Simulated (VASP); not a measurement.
# Ti3Si (P6_3/mmc) in VASP: further runs

Runs on Ti3Si. Level: r2SCAN. Tasks: single point, relaxation of shape and atoms at fixed volume.

All numbers are computed with VASP 6.6.1; they aren't measurements. Logs are shortened: lines on timing, memory, paths and dates and some standing lists are left out, and cuts for length are marked.

**1. The cell of the first run**

The structure is hexagonal, space group P6_3/mmc (No. 194). The conventional cell has a = 5.740 Å, b = 5.740 Å, c = 4.590 Å, α = 90.00°, β = 90.00°, γ = 120.00°. Ti (site symmetry mm2) has 8 Ti at 2.78 to 2.96 Å and 4 Si at 2.80 to 2.87 Å within 3.7 Å. Within 3.7 Å of Si (site symmetry -6m2) lie 12 Ti at 2.80 to 2.87 Å.

**2. Single point, r2SCAN (16.37 Å³/atom)**

Contents of POSCAR:

```
Ti3Si
1.0
    5.7402961393      0.0000000000      0.0000000000
   -2.8701480696      4.9712422819      0.0000000000
    0.0000000000      0.0000000000      4.5901311921
Ti Si
6 2
Direct
    0.3439916805      0.1719958402      0.7500000000
    0.8280041598      0.1719958402      0.7500000000
    0.8280041598      0.6560083195      0.7500000000
    0.6560083195      0.8280041598      0.2500000000
    0.1719958402      0.8280041598      0.2500000000
    0.1719958402      0.3439916805      0.2500000000
    0.3333333333      0.6666666667      0.7500000000
    0.6666666667      0.3333333333      0.2500000000
```

Contents of INCAR.step1:

```
SYSTEM = Ti3Si
ALGO     = Normal         ! electronic algorithm
EDIFF    = 1E-4           ! SCF threshold, eV
ENCUT    = 520            ! plane-wave cutoff, eV
GGA      = PE             ! functional
ISMEAR   = 0              ! smearing method
LASPH    = .True.         ! aspherical terms in the spheres
LCHARG   = .False.        ! write CHGCAR
LREAL    = .False.        ! projectors in reciprocal space
LWAVE    = .True.         ! write WAVECAR
NBANDS   = 50             ! bands
NELM     = 100            ! most SCF steps
PREC     = Accurate       ! precision mode
SIGMA    = 0.1            ! smearing width, eV
```

Contents of INCAR.step2:

```
SYSTEM = Ti3Si
ALGO     = Normal         ! electronic algorithm
EDIFF    = 1E-7           ! SCF threshold, eV
ENCUT    = 520            ! plane-wave cutoff, eV
ISIF     = 2              ! what is computed and relaxed
ISMEAR   = 0              ! smearing method
ISTART   = 1            
LASPH    = .True.         ! aspherical terms in the spheres
LCHARG   = .False.        ! write CHGCAR
LMIXTAU  = .True.       
LREAL    = .False.        ! projectors in reciprocal space
LWAVE    = .False.        ! write WAVECAR
METAGGA  = R2SCAN         ! meta-GGA
NBANDS   = 50             ! bands
NELM     = 100            ! most SCF steps
PREC     = Accurate       ! precision mode
SIGMA    = 0.1            ! smearing width, eV
```

Contents of KPOINTS:

```
k-points
0
Gamma
  6 6 8
  0 0 0
```

Potentials or basis: VASP PAW PBE potentials, release 64 (Ti_sv, Si).

On the command line:

```console
> cat potpaw_PBE.64/Ti_sv/POTCAR potpaw_PBE.64/Si/POTCAR > POTCAR
> cp INCAR.step1 INCAR
> mpirun -np 1 vasp_std > vasp.out
> cp INCAR.step2 INCAR
> mpirun -np 1 vasp_std > vasp.out
```

OUTCAR:

```text
SYSTEM = Ti3Si
   EDIFF = 1E-7
   ENCUT = 520
   ISIF = 2
   ISMEAR = 0
   ISTART = 1
   LASPH = .True.
   LREAL = .False.
   METAGGA = R2SCAN
   NELM = 100
   PREC = Accurate

 ion  position               nearest neighbor table
   1  0.344  0.172  0.750-   2 2.78   3 2.78   8 2.80   8 2.80   5 2.86   5 2.86   6 2.86   6 2.86
                             7 2.87   7 2.87
   2  0.828  0.172  0.750-   3 2.78   1 2.78   8 2.80   8 2.80   4 2.86   4 2.86   6 2.86   6 2.86
                             7 2.87   7 2.87
   3  0.828  0.656  0.750-   2 2.78   1 2.78   8 2.80   8 2.80   5 2.86   5 2.86   4 2.86   4 2.86
                             7 2.87   7 2.87
   4  0.656  0.828  0.250-   5 2.78   6 2.78   7 2.80   7 2.80   2 2.86   2 2.86   3 2.86   3 2.86
                             8 2.87   8 2.87
   5  0.172  0.828  0.250-   6 2.78   4 2.78   7 2.80   7 2.80   1 2.86   1 2.86   3 2.86   3 2.86
                             8 2.87   8 2.87
   6  0.172  0.344  0.250-   5 2.78   4 2.78   7 2.80   7 2.80   2 2.86   2 2.86   1 2.86   1 2.86
                             8 2.87   8 2.87
   7  0.333  0.667  0.750-   5 2.80   5 2.80   6 2.80   6 2.80   4 2.80   4 2.80   1 2.87   3 2.87
                             2 2.87   2 2.87   1 2.87   3 2.87
   8  0.667  0.333  0.250-   2 2.80   2 2.80   3 2.80   3 2.80   1 2.80   1 2.80   4 2.87   6 2.87
                             5 2.87   5 2.87   4 2.87   6 2.87

  LATTYP: Found a hexagonal cell.
 ALAT       =     5.7402961393
 C/A-ratio  =     0.7996331689

  Lattice vectors:

 A1 = (   5.7402961393,   0.0000000000,   0.0000000000)
 A2 = (  -2.8701480696,   4.9712422819,   0.0000000000)
 A3 = (   0.0000000000,   0.0000000000,   4.5901311921)

Analysis of symmetry for initial positions (statically):
=====================================================================
 Subroutine PRICEL returns:
 Original cell was already a primitive cell.

 Routine SETGRP: Setting up the symmetry group for a
 hexagonal supercell.

 Subroutine GETGRP returns: Found 24 space group operations
 (whereof 12 operations were pure point group operations)
 out of a pool of 24 trial point group operations.

The static configuration has the point symmetry D_3d.
 The point group associated with its full space group is D_6h.

Analysis of symmetry for dynamics (positions and initial velocities):
=====================================================================
 Subroutine PRICEL returns:
 Original cell was already a primitive cell.

 Routine SETGRP: Setting up the symmetry group for a
 hexagonal supercell.

 Subroutine GETGRP returns: Found 24 space group operations
 (whereof 12 operations were pure point group operations)
 out of a pool of 24 trial point group operations.

The dynamic configuration has the point symmetry D_3d.
 The point group associated with its full space group is D_6h.

 Subroutine INISYM returns: Found 24 space group operations
 (whereof 12 operations are pure point group operations),
 and found     1 'primitive' translations

----------------------------------------------------------------------------------------

                                     Primitive cell

  volume of cell :     130.9858

  direct lattice vectors                    reciprocal lattice vectors
     5.740296139  0.000000000  0.000000000     0.174207040  0.100578482  0.000000000
    -2.870148070  4.971242282  0.000000000     0.000000000  0.201156963  0.000000000
     0.000000000  0.000000000  4.590131192     0.000000000  0.000000000  0.217858697

  length of vectors
     5.740296139  5.740296139  4.590131192     0.201156963  0.201156963  0.217858697

  position of ions in fractional coordinates (direct lattice)
     0.343991680  0.171995840  0.750000000
     0.828004160  0.171995840  0.750000000
     0.828004160  0.656008320  0.750000000
     0.656008320  0.828004160  0.250000000
     0.171995840  0.828004160  0.250000000
     0.171995840  0.343991680  0.250000000
     0.333333333  0.666666667  0.750000000
     0.666666667  0.333333333  0.250000000

  ion indices of the primitive-cell ions
   primitive index   ion index
                 1           1
                 2           2
                 3           3
                 4           4
                 5           5
                 6           6
                 7           7
                 8           8

----------------------------------------------------------------------------------------

 KPOINTS: k-points

Automatic generation of k-mesh.
 Grid dimensions read from file:
 generate k-points for:    6    6    8

 Generating k-lattice:

  Cartesian coordinates                     Fractional coordinates (reciprocal lattice)
     0.029034507  0.016763080  0.000000000     0.166666667  0.000000000  0.000000000
     0.000000000  0.033526161  0.000000000     0.000000000  0.166666667  0.000000000
     0.000000000  0.000000000  0.027232337     0.000000000  0.000000000  0.125000000

  Length of vectors
[... 64 lines left out ...]
   LORBIT       =      0    0 simple, 1 ext, 2 COOP (PROOUT), +10 PAW based schemes
   METAGGA = R2SCAN    functional components
   LHFCALC =     F    Hartree Fock is set to
   AEXX    =    0.0000 exact exchange contribution
   IVDW    =     0    specifies the selected vdW correction
   LEPSILON=     F    determine dielectric tensor
   LRPA    =     F    only Hartree local field effects (RPA)
 non-spin polarized calculation
 Gauss-broadening in eV      SIGMA  =   0.10
  energy-cutoff  :      520.00
  volume of cell :      130.99
 maximum number of plane-waves:      3569
 NGX is ok and might be reduce to    48

 number of electron      80.0000016 magnetization

 Free energy of the ion-electron system (eV)
  ---------------------------------------------------
  ext. energy  EPLUGINS =         0.00000000
  ---------------------------------------------------
  free energy    TOTEN  =       -98.97020413 eV

  energy without entropy =      -98.93536859  energy(sigma->0) =      -98.95278636

 E-fermi :   8.9511     XC(G=0): -12.3580

 val. band max:        8.9340236944   @ k =   0.1667   0.1667   0.3750
 cond. band min:       8.9519648859   @ k =   0.3333   0.1667   0.2500
 fundamental gap:      0.0179411915
 Fermi energy:         8.9510744474

 k-point     1 :       0.0000    0.0000    0.0000
  band No.  band energies     occupation
      1     -50.2924      2.00000
      2     -50.1892      2.00000
      3     -50.1858      2.00000
      4     -50.1858      2.00000
      5     -50.1365      2.00000
      6     -50.1365      2.00000
[... 42 lines left out ...]
     49      11.0563      0.00000
     50      11.0563      0.00000

 k-point     2 :       0.1667    0.0000    0.0000
  band No.  band energies     occupation
      1     -50.2861      2.00000
      2     -50.1953      2.00000
      3     -50.1862      2.00000
      4     -50.1860      2.00000
      5     -50.1365      2.00000
      6     -50.1363      2.00000
[... 42 lines left out ...]
     49      11.1328      0.00000
     50      11.2114      0.00000

 k-point     3 :       0.3333    0.0000    0.0000
  band No.  band energies     occupation
      1     -50.2687      2.00000
      2     -50.2162      2.00000
      3     -50.1864      2.00000
      4     -50.1818      2.00000
      5     -50.1377      2.00000
      6     -50.1360      2.00000
[... 42 lines left out ...]
     49      11.0527      0.00000
     50      11.1521      0.00000

 k-point     4 :       0.5000   -0.0000    0.0000
  band No.  band energies     occupation
      1     -50.2483      2.00000
      2     -50.2382      2.00000
      3     -50.1866      2.00000
      4     -50.1792      2.00000
      5     -50.1388      2.00000
      6     -50.1358      2.00000
[... 999 lines left out ...]
 k-point    23 :       0.1667    0.0000    0.3750
  band No.  band energies     occupation
      1     -50.2556      2.00000
      2     -50.2186      2.00000
      3     -50.1755      2.00000
      4     -50.1706      2.00000
      5     -50.1546      2.00000
      6     -50.1516      2.00000
[... 42 lines left out ...]
     49      10.7596      0.00000
     50      10.8075      0.00000

 k-point    24 :       0.3333    0.0000    0.3750
  band No.  band energies     occupation
      1     -50.2420      2.00000
      2     -50.2152      2.00000
      3     -50.1853      2.00000
      4     -50.1708      2.00000
      5     -50.1622      2.00000
      6     -50.1515      2.00000
[... 42 lines left out ...]
     49      10.7285      0.00000
     50      10.7660      0.00000

 [... further k-points ...]

------------------------ aborting loop because EDIFF is reached ----------------------------------------

  FORCE on cell =-STRESS in cart. coord.  units (eV):
  Direction    XX          YY          ZZ          XY          YZ          ZX
  --------------------------------------------------------------------------------------
  -------------------------------------------------------------------------------------
  Total       -5.8000637     -5.8000637     -5.7866625     -0.0000000      0.0000000      0.0000000
  in kB      -70.9445465    -70.9445465    -70.7806273     -0.0000000      0.0000000      0.0000000
  external PRESSURE =     -70.8899068 kB  Pullay stress =       0.0000000 kB

 VOLUME and BASIS-vectors are now :
 -----------------------------------------------------------------------------
  energy-cutoff  :      520.00
  volume of cell :      130.99
      direct lattice vectors                 reciprocal lattice vectors
     5.740296139  0.000000000  0.000000000     0.174207040  0.100578482  0.000000000
    -2.870148070  4.971242282  0.000000000     0.000000000  0.201156963  0.000000000
     0.000000000  0.000000000  4.590131192     0.000000000  0.000000000  0.217858697

 POSITION                                       TOTAL-FORCE (eV/Angst)
 -----------------------------------------------------------------------------------
      1.48096      0.85503      3.44260        -0.008159     -0.004710      0.000000
      4.25934      0.85503      3.44260         0.008159     -0.004710      0.000000
      2.87015      3.26118      3.44260         0.000000      0.009421      0.000000
      1.38919      4.11621      1.14753         0.008159      0.004710     -0.000000
     -1.38919      4.11621      1.14753        -0.008159      0.004710     -0.000000
     -0.00000      1.71007      1.14753        -0.000000     -0.009421     -0.000000
     -0.00000      3.31416      3.44260        -0.000000      0.000000      0.000000
      2.87015      1.65708      1.14753         0.000000     -0.000000      0.000000
 -----------------------------------------------------------------------------------
    total drift:                               -0.000001      0.000000     -0.000000

  FREE ENERGIE OF THE ION-ELECTRON SYSTEM (eV)
  ---------------------------------------------------
  free  energy   TOTEN  =       -98.9702041311 eV

  energy  without entropy=      -98.9353685913  energy(sigma->0) =      -98.95278636
```

Run time: 45 min. Hardware: 1 thread of Oxide Virtual Turin-like, shared host; peak memory 0.37 GiB.

What came out:

```
Free energy            : -98.9702 eV
Pressure               : -7.1 GPa
Largest force          : 0.009 eV/Å
Band gap on the k mesh : zero (bands 40 and 41 overlap by 0.35 eV)
```

Forces on the atoms (eV/Å):
```
Ti  -0.008 -0.005  0.000
Ti   0.008 -0.005  0.000
Ti   0.000  0.009  0.000
Ti   0.008  0.005  0.000
Ti  -0.008  0.005  0.000
Ti   0.000 -0.009  0.000
Si   0.000  0.000  0.000
Si   0.000  0.000  0.000
```

Caveat: the cell stands under tension; the PAW data sets were made with another functional, which shifts forces and pressure a little.

(Continued in part 2 of 2.)

The gap in the log of VASP goes by the Fermi energy; the results here count the filled bands.